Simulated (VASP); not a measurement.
A run of VASP 6.6.1 is set up as follows.

INCAR

```
  PREC = Accurate
  ENCUT = 600
  EDIFF = 1E-6
  ISMEAR = 0
  SIGMA = 0.1
  LREAL = F
  LASPH = T
  NELM = 100
  ALGO = Normal
  ISIF = 3
  LWAVE = F
  LCHARG = F
  GGA = PE
  IBRION = 2
  NSW = 100
  EDIFFG = -0.01
```

KPOINTS

```
regular mesh
0
Gamma
  8 8 10
```

Contents of POSCAR:

```
CdC2
1.0
    4.7917990161      0.0000000000      0.0000000000
    0.0000000000      4.7917990161      0.0000000000
    0.0000000000      0.0000000000      3.5509590169
Cd C
2 4
Direct
    0.5000000000      0.0000000000      0.0000000000
    0.0000000000      0.5000000000      0.0000000000
    0.3442026562      0.3442026562      0.5000000000
    0.6557973438      0.3442026562      0.5000000000
    0.3442026562      0.6557973438      0.5000000000
    0.6557973438      0.6557973438      0.5000000000
```

Potentials or basis: VASP PAW PBE potentials, release 64 (Cd, C).

The run is started by

```bash
$ cat potpaw_PBE.64/Cd/POTCAR potpaw_PBE.64/C/POTCAR > POTCAR
$ mpirun -np 1 vasp_std > vasp.out
```

(1) Estimate the relaxed volume.

(2) Predict the relaxed cell.

(3) Predict the band gap on the k mesh.

(4) What does it give for the space group after relaxing (to 0.1 Å)?

Answers

(1) 13.67 Å³/atom.

(2) a = 4.788 Å, b = 4.788 Å, c = 3.579 Å, α = 90.00°, β = 90.00°, γ = 90.00°.

(3) zero (bands 20 and 21 overlap by 1.57 eV).

(4) P4/mmm (No. 123).

Time and hardware: the PBE cell relaxation behind this (6 atoms in its input) needed 6.6 min (wall time) on one MPI rank of Intel Xeon 6975P-C (Granite Rapids). The host was shared with other jobs.
